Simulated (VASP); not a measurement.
Wanted: the native input for a VASP 6.6.1 run.

- Task: single point
- Functional: PBE
- Potentials or basis: VASP PAW PBE potentials, release 64 (K_sv, As)
- Cutoff: 400 eV
- k mesh: 6 × 6 × 1
- Occupations: gaussian, width 0.1 eV
- Spin: no spin polarisation
- Dipole correction: yes
- Further INCAR settings: ALGO = Normal; EDIFF = 1e-06; NBANDS = 16; NELMDL = -8

The structure of KAs2 lies in POSCAR:

```
KAs2
1.0
    3.0915058520      0.0000002080      0.0000000000
   -1.5457531061      2.6773224998      0.0000000000
    0.0000000000      0.0000000000     32.9932579179
K As
1 2
Direct
    1.0000000000      0.0000000000      0.2727830038
    0.6666666667      0.3333333333      0.3586633880
    0.3333333333      0.6666666667      0.1869026196
```

The cell was generated, and may not be a known phase.

One way to write it, as run:

INCAR

```
PREC = Accurate
ENCUT = 400
EDIFF = 1E-6
ISMEAR = 0
SIGMA = 0.1
LREAL = F
LASPH = T
NELM = 120
ALGO = Normal
ISIF = 2
LWAVE = F
LCHARG = F
LDIPOL = T
IDIPOL = 3
DIPOL = 0.5 0.5 0.273
GGA = PE
NBANDS = 16
GGA_COMPAT = F
NELMDL = -8
```

KPOINTS

```
Automatic mesh
0
Gamma
  6 6 1
```

Potentials or basis: VASP PAW PBE potentials, release 64 (K_sv, As).

Run with:

```sh
$ cat potpaw_PBE.64/K_sv/POTCAR potpaw_PBE.64/As/POTCAR > POTCAR
$ mpirun -np 1 vasp_std > vasp.out
```

It gave:

```json
{
  "Largest force": "0.005 eV/Å",
  "Band gap on the k mesh": "zero (an odd number of electrons rules out a gap without spin polarisation)"
}
```

Caveat: the k points lie up to 0.39 Å⁻¹ apart, too coarse for converged energies and pressures of a metal; an odd number of electrons without spin polarisation forces a metal; a magnetic or distorted state may lie lower.

Run time: 95 s on 1 thread of Intel(R) Xeon(R) Processor (Emerald Rapids) (shared host), peak memory 0.27 GiB.
